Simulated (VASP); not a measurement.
# LiH (I4/mmm) in VASP: notebook

LiH is run at these levels: PBEsol; tasks: single point.

Everything below comes from runs of VASP 6.6.1. Logs are shortened: lines on timing, memory, paths and dates and some standing lists are left out, and cuts for length are marked.

### Step 1. The cell of the first run

Symmetry: I4/mmm, No. 139, tetragonal system. Conventional cell: a = 2.801 Å, b = 2.801 Å, c = 3.993 Å, α = 90.00°, β = 90.00°, γ = 90.00°. Li (site symmetry 4/mmm) has 6 H at 1.98 to 2.00 Å within 2.6 Å. Within 2.6 Å of H (site symmetry 4/mmm) lie 6 Li at 1.98 to 2.00 Å.

### Step 2. Single point, PBEsol (in-plane strain -0.005)

File INCAR:

```
PREC     = Accurate       # precision mode
ENCUT    = 750            # plane-wave cutoff, eV
EDIFF    = 1E-6           # SCF threshold, eV
ISMEAR   = 0              # smearing method
SIGMA    = 0.01           # smearing width, eV
LREAL    = F              # projectors in reciprocal space
LASPH    = T              # aspherical terms in the spheres
NELM     = 120            # most SCF steps
ALGO     = Normal         # electronic algorithm
ISIF     = 2              # what is computed and relaxed
LWAVE    = F              # write WAVECAR
LCHARG   = F              # write CHGCAR
GGA      = PS             # functional
NBANDS   = 9              # bands
GGA_COMPAT= F
```

File KPOINTS:

```
Automatic mesh
0
Gamma
  10 10 10
```

File POSCAR:

```
LiH
1.0
    1.9804206283      1.9804206283      0.0000000000
   -1.9804206283      1.9804206283      0.0000000000
    0.0000000000      1.9804206283      1.9963436082
Li H
1 1
Direct
    0.0000000000      0.0000000000      0.0000000000
    0.5000000000      0.5000000000      0.0000000000
```

Potentials or basis: VASP PAW PBE potentials, release 64 (Li_sv, H).

Launch:

```
cat potpaw_PBE.64/Li_sv/POTCAR potpaw_PBE.64/H/POTCAR > POTCAR
mpirun -np 1 vasp_std > vasp.out
```

OUTCAR:

```text
PREC = Accurate
   ENCUT = 750
   EDIFF = 1E-6
   ISMEAR = 0
   LREAL = F
   LASPH = T
   NELM = 120
   ISIF = 2
   GGA = PS

 ion  position               nearest neighbor table
   1  0.000  0.000  0.000-
   2  0.500  0.500  0.000-

  LATTYP: Found a body centered tetragonal cell.
 ALAT       =     2.8007377117
 C/A-ratio  =     1.4255841237

  Lattice vectors:

 A1 = (   1.9804206283,   0.0000000000,  -1.9963436082)
 A2 = (  -1.9804206283,   0.0000000000,  -1.9963436082)
 A3 = (   0.0000000000,   1.9804206283,   1.9963436082)

Analysis of symmetry for initial positions (statically):
=====================================================================
 Subroutine PRICEL returns:
 Original cell was already a primitive cell.

 Routine SETGRP: Setting up the symmetry group for a
 body centered tetragonal supercell.

 Subroutine GETGRP returns: Found 16 space group operations
 (whereof 16 operations were pure point group operations)
 out of a pool of 16 trial point group operations.

The static configuration has the point symmetry D_4h.

Analysis of symmetry for dynamics (positions and initial velocities):
=====================================================================
 Subroutine PRICEL returns:
 Original cell was already a primitive cell.

 Routine SETGRP: Setting up the symmetry group for a
 body centered tetragonal supercell.

 Subroutine GETGRP returns: Found 16 space group operations
 (whereof 16 operations were pure point group operations)
 out of a pool of 16 trial point group operations.

The dynamic configuration has the point symmetry D_4h.

 Subroutine INISYM returns: Found 16 space group operations
 (whereof 16 operations are pure point group operations),
 and found     1 'primitive' translations

----------------------------------------------------------------------------------------

                                     Primitive cell

  volume of cell :      15.6596

  direct lattice vectors                    reciprocal lattice vectors
     1.980420628  1.980420628  0.000000000     0.252471618  0.252471618 -0.250457886
    -1.980420628  1.980420628  0.000000000    -0.252471618  0.252471618 -0.250457886
     0.000000000  1.980420628  1.996343608     0.000000000  0.000000000  0.500915772

  length of vectors
     2.800737712  2.800737712  2.812019500     0.436134140  0.436134140  0.500915772

  position of ions in fractional coordinates (direct lattice)
     0.000000000  0.000000000  0.000000000
     0.500000000  0.500000000  0.000000000

  ion indices of the primitive-cell ions
   primitive index   ion index
                 1           1
                 2           2

----------------------------------------------------------------------------------------

 KPOINTS: Automatic mesh

Automatic generation of k-mesh.
 Grid dimensions read from file:
 generate k-points for:   10   10   10

 Generating k-lattice:

  Cartesian coordinates                     Fractional coordinates (reciprocal lattice)
     0.025247162  0.025247162 -0.025045789     0.100000000  0.000000000  0.000000000
    -0.025247162  0.025247162 -0.025045789     0.000000000  0.100000000  0.000000000
     0.000000000  0.000000000  0.050091577     0.000000000  0.000000000  0.100000000

  Length of vectors
     0.043613414  0.043613414  0.050091577

  Shift w.r.t. Gamma in fractional coordinates (k-lattice)
     0.000000000  0.000000000  0.000000000

 Subroutine IBZKPT returns following result:
 ===========================================

 Found    102 irreducible k-points:

 Following reciprocal coordinates:
            Coordinates               Weight
  0.000000  0.000000  0.000000      1.000000
  0.100000  0.000000  0.000000      8.000000
  0.200000  0.000000  0.000000      8.000000
  0.300000  0.000000  0.000000      8.000000
  0.400000  0.000000  0.000000      8.000000
  0.500000  0.000000 -0.000000      4.000000
[... 16 lines left out ...]
  0.300000  0.300000  0.000000      8.000000
  0.400000  0.300000  0.000000     16.000000
 [... further k-points ...]
   k-points           NKPTS =    102   k-points in BZ     NKDIM =    102   number of bands    NBANDS=      9
   number of dos      NEDOS =    301   number of ions     NIONS =      2
   total plane-waves  NPLWV =  21952
   dimension x,y,z NGX =    28 NGY =   28 NGZ =   28
   dimension x,y,z NGXF=    56 NGYF=   56 NGZF=   56
   ions per type =               1   1
   NGX,Y,Z   is equivalent  to a cutoff of  16.62, 16.62, 16.55 a.u.
   NGXF,Y,Z  is equivalent  to a cutoff of  33.24, 33.24, 33.11 a.u.
 SYSTEM =  unknown system
   PREC   = accura    normal or accurate (medium, high low for compatibility)
   ISTART =      0    job   : 0-new  1-cont  2-samecut
   ICHARG =      2    charge: 1-file 2-atom 10-const
   ISPIN  =      1    spin polarized calculation?
   LNONCOLLINEAR =      F non collinear calculations
   LSORBIT =      F    spin-orbit coupling
   LASPH  =      T    aspherical Exc in radial PAW
   ENCUT  =  750.0 eV  55.12 Ry    7.42 a.u.   6.25  6.25  6.28*2*pi/ulx,y,z
   NELM   =    120;   NELMIN=  2; NELMDL= -5     # of ELM steps
   EDIFF  = 0.1E-05   stopping-criterion for ELM
   LREAL  =      F    real-space projection
   EDIFFG = 0.1E-04   stopping-criterion for IOM
   NSW    =      0    number of steps for IOM
   IBRION =     -1    ionic relax: 0-MD 1-quasi-New 2-CG
   NFREE  =      0    steps in history (QN), initial steepest desc. (CG)
   ISIF   =      2    stress and relaxation
   ISYM   =      2    0-nonsym 1-usesym 2-fastsym
   POTIM  = 0.5000    time-step for ionic-motion
   TEBEG  =    0.0;   TEEND  =   0.0 temperature during run
   PSTRESS=    0.0 pullay stress
   NELECT =       4.0000    total number of electrons
   NUPDOWN=      -1.0000    fix difference up-down
   EMIN   =  10.00;   EMAX   =-10.00  energy-range for DOS
   EFERMI =   0.00;   METHOD = LEGACY
   ISMEAR =     0;   SIGMA  =   0.01  broadening in eV -4-tet -1-fermi 0-gaus
   EFERMI_NEDOS =   21; number of points for ismear=-14 and -15
   IALGO  =     38    algorithm
   IMIX   =      4    mixing-type and parameters
     AMIX     =   0.40;   BMIX     =  1.00
     AMIX_MAG =   1.60;   BMIX_MAG =  1.00
  volume/ion in A,a.u.               =       7.83        52.84
  Fermi-wavevector in a.u.,A,eV,Ry     =   1.038727  1.962909 14.680059  1.078954
  Thomas-Fermi vector in A             =   2.173225
   LORBIT       =      0    0 simple, 1 ext, 2 COOP (PROOUT), +10 PAW based schemes
   GGA     = PS    functional components
   LHFCALC =     F    Hartree Fock is set to
   AEXX    =    0.0000 exact exchange contribution
   IVDW    =     0    specifies the selected vdW correction
   LEPSILON=     F    determine dielectric tensor
   LRPA    =     F    only Hartree local field effects (RPA)
 non-spin polarized calculation
 Gauss-broadening in eV      SIGMA  =   0.01
  energy-cutoff  :      750.00
  volume of cell :       15.66
 maximum number of plane-waves:       748
 NGX is ok and might be reduce to    28

 number of electron       4.0000002 magnetization

 Free energy of the ion-electron system (eV)
  ---------------------------------------------------
  ext. energy  EPLUGINS =         0.00000000
  ---------------------------------------------------
  free energy    TOTEN  =        -6.12107256 eV

  energy without entropy =       -6.12107256  energy(sigma->0) =       -6.12107256

 E-fermi :   0.3596     XC(G=0):  -8.7025

 val. band max:        0.3074750488   @ k =   0.5000   0.5000  -0.0000
 cond. band min:       2.9382813347   @ k =   0.0000   0.0000   0.5000
 fundamental gap:      2.6308062859
 Fermi energy:         0.3595521467

 k-point     1 :       0.0000    0.0000    0.0000
  band No.  band energies     occupation
      1     -43.3824      2.00000
      2      -5.3706      2.00000
      3      16.7382      0.00000
      4      18.2745      0.00000
      5      18.2745      0.00000
      6      18.3435      0.00000
      7      22.9360      0.00000
      8      22.9816      0.00000
      9      22.9816      0.00000

 k-point     2 :       0.1000    0.0000    0.0000
  band No.  band energies     occupation
      1     -43.3771      2.00000
      2      -5.1913      2.00000
      3      15.0967      0.00000
      4      17.3608      0.00000
      5      17.8816      0.00000
      6      17.8946      0.00000
      7      22.3926      0.00000
      8      23.8269      0.00000
      9      23.8405      0.00000

 k-point     3 :       0.2000    0.0000    0.0000
  band No.  band energies     occupation
      1     -43.3633      2.00000
      2      -4.6657      2.00000
      3      11.6764      0.00000
      4      16.1038      0.00000
      5      17.2157      0.00000
      6      17.2540      0.00000
      7      23.2594      0.00000
      8      23.5714      0.00000
      9      23.8159      0.00000

 k-point     4 :       0.3000    0.0000    0.0000
  band No.  band energies     occupation
      1     -43.3463      2.00000
      2      -3.8534      2.00000
      3       8.4350      0.00000
      4      15.0346      0.00000
      5      16.7964      0.00000
      6      16.8830      0.00000
      7      21.4650      0.00000
      8      21.7111      0.00000
      9      24.8843      0.00000

 k-point     5 :       0.4000    0.0000    0.0000
  band No.  band energies     occupation
      1     -43.3324      2.00000
      2      -2.9537      2.00000
      3       6.0123      0.00000
      4      14.3330      0.00000
      5      16.7120      0.00000
      6      16.8419      0.00000
      7      19.9578      0.00000
      8      20.1649      0.00000
      9      26.7815      0.00000

 k-point     6 :       0.5000    0.0000   -0.0000
  band No.  band energies     occupation
      1     -43.3271      2.00000
      2      -2.4989      2.00000
      3       5.0425      0.00000
      4      14.0905      0.00000
      5      16.7620      0.00000
      6      16.9145      0.00000
      7      19.3703      0.00000
      8      19.5559      0.00000
      9      27.8995      0.00000
[... 169 lines left out ...]
 k-point    21 :      -0.3000    0.2000   -0.0000
  band No.  band energies     occupation
      1     -43.3440      2.00000
      2      -3.7090      2.00000
      3      10.2380      0.00000
      4      12.5751      0.00000
      5      13.4578      0.00000
      6      17.6951      0.00000
      7      18.6432      0.00000
      8      26.3120      0.00000
      9      28.3909      0.00000

 k-point    22 :      -0.2000    0.2000    0.0000
  band No.  band energies     occupation
      1     -43.3570      2.00000
      2      -4.3815      2.00000
      3      12.6650      0.00000
      4      14.2204      0.00000
      5      14.2901      0.00000
      6      17.5398      0.00000
      7      18.6313      0.00000
      8      25.8687      0.00000
      9      28.8532      0.00000

 k-point    23 :       0.3000    0.3000    0.0000
  band No.  band energies     occupation
      1     -43.3182      2.00000
      2      -1.5178      2.00000
      3       6.0293      0.00000
      4       7.7010      0.00000
      5      13.9236      0.00000
      6      16.2760      0.00000
      7      25.6174      0.00000
      8      26.5104      0.00000
      9      27.9643      0.00000

 k-point    24 :       0.4000    0.3000    0.0000
  band No.  band energies     occupation
      1     -43.3138      2.00000
      2      -0.7995      2.00000
      3       4.8373      0.00000
      4       7.8282      0.00000
      5      12.7450      0.00000
      6      16.5038      0.00000
      7      23.3360      0.00000
      8      27.3364      0.00000
      9      30.4586      0.00000

 [... further k-points ...]

------------------------ aborting loop because EDIFF is reached ----------------------------------------

  FORCE on cell =-STRESS in cart. coord.  units (eV):
  Direction    XX          YY          ZZ          XY          YZ          ZX
  --------------------------------------------------------------------------------------
  -------------------------------------------------------------------------------------
  Total        0.0366165      0.0366165     -0.0275261      0.0000000      0.0000000     -0.0000000
  in kB        3.7463393      3.7463393     -2.8162799      0.0000000      0.0000000     -0.0000000
  external PRESSURE =       1.5587995 kB  Pullay stress =       0.0000000 kB

 VOLUME and BASIS-vectors are now :
 -----------------------------------------------------------------------------
  energy-cutoff  :      750.00
  volume of cell :       15.66
      direct lattice vectors                 reciprocal lattice vectors
     1.980420628  1.980420628  0.000000000     0.252471618  0.252471618 -0.250457886
    -1.980420628  1.980420628  0.000000000    -0.252471618  0.252471618 -0.250457886
     0.000000000  1.980420628  1.996343608     0.000000000  0.000000000  0.500915772

 POSITION                                       TOTAL-FORCE (eV/Angst)
 -----------------------------------------------------------------------------------
      0.00000      0.00000      0.00000         0.000000      0.000000      0.000000
      0.00000      1.98042      0.00000        -0.000000     -0.000000      0.000000
 -----------------------------------------------------------------------------------
    total drift:                               -0.000000      0.000000     -0.000000

  FREE ENERGIE OF THE ION-ELECTRON SYSTEM (eV)
  ---------------------------------------------------
  free  energy   TOTEN  =        -6.1210725627 eV

  energy  without entropy=       -6.1210725627  energy(sigma->0) =       -6.12107256
```

Run time: 11 s. Hardware: 1 thread of Intel Xeon Platinum 8488C (Sapphire Rapids), shared host; peak memory 0.16 GiB.

What came out:

```
Free energy            : -6.1211 eV
Pressure               : 0.2 GPa
Band gap on the k mesh : 2.63 eV (least direct gap 2.69 eV)
```

Caveat: the cell differs from its parent crystal (in-plane strain -0.005); the PAW data sets were made with another functional, which shifts forces and pressure a little. A k mesh can miss the band edges.

(Part 1 of 2 ends here.)
